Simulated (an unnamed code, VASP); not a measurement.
# P in VASP and in the unnamed code

Contents of POSCAR:

```
P
1.0
    4.8269041647     -4.2903700230      0.0039727382
    4.8269041647      4.2903700230      0.0039727382
   -0.0191252913      0.0000000000      5.5570947015
P
8
Direct
    0.8620351731      0.8270731537      0.2497776141
    0.1379648269      0.1729268463      0.7502223859
    0.7243117259      0.7051121091      0.5725434636
    0.2756882741      0.2948878909      0.4274565364
    0.5288138857      0.7852724341      0.2545427039
    0.2344642485      0.4886026653      0.7530315837
    0.4711861143      0.2147275659      0.7454572961
    0.7655357515      0.5113973347      0.2469684163
```

The input INCAR.step1:

```
SYSTEM = P
PREC     = Accurate       ! precision mode
ENCUT    = 520            ! plane-wave cutoff, eV
ISMEAR   = 0              ! smearing method
SIGMA    = 0.05           ! smearing width, eV
LREAL    = .False.        ! projectors in reciprocal space
LASPH    = .True.         ! aspherical terms in the spheres
NELM     = 80             ! most SCF steps
NBANDS   = 30             ! bands
GGA      = PE             ! functional
ALGO     = Normal         ! electronic algorithm
EDIFF    = 1E-4           ! SCF threshold, eV
LWAVE    = .True.         ! write WAVECAR
LCHARG   = .False.        ! write CHGCAR
```

File INCAR.step2:

```
SYSTEM = P
PREC     = Accurate       ! precision mode
ENCUT    = 520            ! plane-wave cutoff, eV
EDIFF    = 1E-7           ! SCF threshold, eV
ISMEAR   = 0              ! smearing method
SIGMA    = 0.05           ! smearing width, eV
LREAL    = .False.        ! projectors in reciprocal space
LASPH    = .True.         ! aspherical terms in the spheres
NELM     = 80             ! most SCF steps
ALGO     = Normal         ! electronic algorithm
ISIF     = 2              ! what is computed and relaxed
LWAVE    = .False.        ! write WAVECAR
LCHARG   = .False.        ! write CHGCAR
METAGGA  = R2SCAN         ! meta-GGA
LMIXTAU  = .True.       
NBANDS   = 30             ! bands
ISTART   = 1
```

The input KPOINTS:

```
regular mesh
0
Gamma
  4 4 4
  0 0 0
```

Input for the unnamed code:

```yaml
crystal:
  lattice:
    - [4.8269041647, -4.290370023, 0.0039727382]
    - [4.8269041647, 4.290370023, 0.0039727382]
    - [-0.0191252913, 0.0, 5.5570947015]
  atoms:
    - { symbol: P, position: [0.8620351731, 0.8270731537, 0.2497776141] }
    - { symbol: P, position: [0.1379648269, 0.1729268463, 0.7502223859] }
    - { symbol: P, position: [0.7243117259, 0.7051121091, 0.5725434636] }
    - { symbol: P, position: [0.2756882741, 0.2948878909, 0.4274565364] }
    - { symbol: P, position: [0.5288138857, 0.7852724341, 0.2545427039] }
    - { symbol: P, position: [0.2344642485, 0.4886026653, 0.7530315837] }
    - { symbol: P, position: [0.4711861143, 0.2147275659, 0.7454572961] }
    - { symbol: P, position: [0.7655357515, 0.5113973347, 0.2469684163] }
basis:
  ecutwfc: 500
kpoints:
  mp_grid: { grid: [4, 4, 4] }
hamiltonian:
  xc: r2scan
scf:
  occupations: { method: gaussian, width: 0.05 }
output:
  forces: true
  stress: true
  eigenvalues: true
```

Change from the starting cell: mode 4 (25.7 1/cm) frozen in, largest displacement +0.150 Å.

Alike in both runs: task single point; functional r2SCAN; k mesh 4 × 4 × 4; occupations gaussian, width 0.05 eV; no spin polarisation.

|  | VASP | unnamed code |
| --- | --- | --- |
| version | VASP 6.6.1 | unnamed code |
| potentials or method | VASP PAW PBE potentials, release 64 (P) | scalar-relativistic, plane waves, PAW |
| plane-wave cutoff (eV) | 520 | 500 |
| valence electrons in the cell | 40 | 40 |

The unnamed code gave:

```
gap on the k mesh at the Fermi level (eV)                     : 3.25
least direct gap on the mesh (eV)                             : 3.55
pressure (GPa)                                                : -0.3
traceless stress, the component that is largest in VASP (GPa) : 0.18
rms of the force components (eV/Å)                            : 0.085
```

Question: Which values does VASP return?

Answer: gap on the k mesh at the Fermi level (eV): 3.25; least direct gap on the mesh (eV): 3.55; pressure (GPa): -0.9; traceless stress, the component that is largest in VASP (GPa): 0.18; rms of the force components (eV/Å): 0.216.

VASP's potentials were made for PBE, not for r2SCAN. Atom by atom the forces differ by 0.135 eV/Å (rms over components).

Cost of the runs:

|  | VASP | unnamed code |
| --- | --- | --- |
| wall time | not given | 13 s |
| run on | 1 core | 2 threads |
| processor | Intel Xeon 8259CL | AMD EPYC 7R32 (Zen 2) |
| launch command | `mpirun -np 1 vasp_std > vasp.out` | `dft run input.yaml --threads 2 --pin off --max-ram 5120MiB --backend cpu --events-out ev --progress --plain --runs-dir out` |

Each run was timed once on a host shared with other jobs, which can slow it. A time includes anything else that the run computed. The unnamed code was a development build.
